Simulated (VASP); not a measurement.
LaHfO, 3 atoms in the cell. The structure is tetragonal, space group P4/mmm (No. 123). The conventional cell has a = 3.706 Å, b = 3.706 Å, c = 4.303 Å, α = 90.00°, β = 90.00°, γ = 90.00°. La (site symmetry 4/mmm) has 4 O at 2.62 Å and 8 Hf at 3.39 Å within 3.5 Å. Within 2.8 Å of Hf (site symmetry 4/mmm) lie 2 O at 2.15 Å. O (site symmetry 4/mmm) has 2 Hf at 2.15 Å and 4 La at 2.62 Å within 2.8 Å. The cell was generated, and may not be a known phase.

| Property | Result |
| --- | --- |
| Program | VASP 6.6.1 |
| Task | relaxation of cell and atoms |
| Functional | PBE |
| Potentials or basis | VASP PAW PBE potentials, release 64 (La, Hf_pv, O) |
| Cutoff | 600 eV |
| k mesh | 10 × 10 × 8 |
| Occupations | gaussian, width 0.1 eV |
| Spin | no spin polarisation |
| Dipole correction | no |
| Further INCAR settings | ALGO = Normal; EDIFF = 1e-07; IBRION = 2; EDIFFG = -0.01; NSW = 100; ISIF = 3 |

Potentials or basis: VASP PAW PBE potentials, release 64 (La, Hf_pv, O).

Run with:

```console
$ cat potpaw_PBE.64/La/POTCAR potpaw_PBE.64/Hf_pv/POTCAR potpaw_PBE.64/O/POTCAR > POTCAR
$ mpirun -np 1 vasp_std > vasp.out
```

Hardware: 1 thread of Intel(R) Xeon(R) Platinum 8488C (Sapphire Rapids) (shared host).

Problem. Estimate the wall time of this run.

Solution. It took 7.5 min on 1 thread of Intel(R) Xeon(R) Platinum 8488C (Sapphire Rapids), with other jobs on the host, peak memory 0.32 GiB. Counts: scf iterations 46, k points 105, ion steps 5.
